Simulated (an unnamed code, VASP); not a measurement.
# One calculation of Ag, two programs

```
Ag
1.0
     0.00000    2.03000    2.03000
     2.03000    0.00000    2.03000
     2.03000    2.03000    0.00000
Ag
1
Cartesian
  0.0000 0.0000 0.0000
```

Alike in both runs: task single point; functional LDA; k mesh 8 × 8 × 8; occupations gaussian, width 0.1 eV; no spin polarisation.

|  | VASP | unnamed code |
| --- | --- | --- |
| version | VASP 6.6.1 | unnamed code |
| potentials or method | VASP PAW LDA potentials, release 64 (Ag), cutoff 500 eV | scalar-relativistic, plane waves, PAW |
| valence electrons in the cell | 11 | 19 |

VASP gave:

| Quantity | Value |
| --- | --- |
| gap on the k mesh at the Fermi level (eV) | none |
| pressure (GPa) | -4.6 |

Question: Which values does the unnamed code return?

Answer: gap on the k mesh at the Fermi level (eV): none; pressure (GPa): -4.7.

LDA's correlation is that of Perdew and Zunger in VASP and of Perdew and Wang (1992) in the unnamed code. A gap of «none» marks a metal or a gap that the smearing closes. VASP's potentials hold 11 valence electrons a cell and the unnamed code's 19, so a difference there can come from the potentials and not from the codes.

Cost of the runs:

- unnamed code: 0.3 s of wall time on 4 threads of an Intel Xeon Platinum 8488C (Sapphire Rapids), started by `dft run input.yaml --threads 4 --pin off --max-ram 11264MiB --backend cpu --events-out ev --progress --plain --runs-dir out`.

Each time is that of a single run on a shared host, so it is rough. A time includes anything else that the run computed. The unnamed code was a development build. These times show the scale of the cost.
